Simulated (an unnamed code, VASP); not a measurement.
## Ba2SrP2: VASP beside the unnamed code

```xyz
5
Lattice="5.1086 0.0000 0.0000 -2.5543 4.4242 0.0000 0.0000 0.0000 7.9916" Properties=species:S:1:pos:R:3 pbc="T T T"
Ba    2.5543    1.4747    2.7813
Ba    0.0000    0.0000    7.9768
Sr    0.0000    2.9495    5.2372
P     0.0000    2.9495    1.8810
P     2.5543    1.4747    6.0986
```

Alike in both runs: functional PBE; k mesh 6 × 6 × 4; occupations gaussian, width 0.02 eV; no spin polarisation.

The unnamed code relaxed the structure, and its values are those at the end. VASP's run is a single point on that final structure, the one shown.

```csv
,VASP,unnamed code
version,VASP 6.6.1,unnamed code
potentials or method,"VASP PAW PBE potentials, release 64 (Ba_sv, Sr_sv, P)","scalar-relativistic, plane waves, PAW"
plane-wave cutoff (eV),520,420
valence electrons in the cell,40,40
```

|  | VASP | unnamed code | unnamed code less VASP |
| --- | --- | --- | --- |
| gap on the k mesh at the Fermi level (eV) | 1.32 | 1.31 | -0.002 |
| least direct gap on the mesh (eV) | 1.33 | 1.36 | +0.026 |
| pressure (GPa) | 0.4 | 0.0 | -0.39 |
| rms of the force components (eV/Å) | 0.016 | 0.002 | -0.0137 |

Spin-orbit coupling is off throughout.

Run times:

- unnamed code: 16 s of wall time on 1 thread of an AMD EPYC 9R45 (Zen 5), started by `dft run input.yaml --threads 1 --pin off --max-ram 2560MiB --backend cpu --events-out ev --progress --plain --runs-dir out`.

Each time is that of a single run on a host shared with other jobs, which can slow it. The unnamed code's time covers its whole relaxation, of 4 steps. The unnamed code was a development build. These times show the scale of the cost.
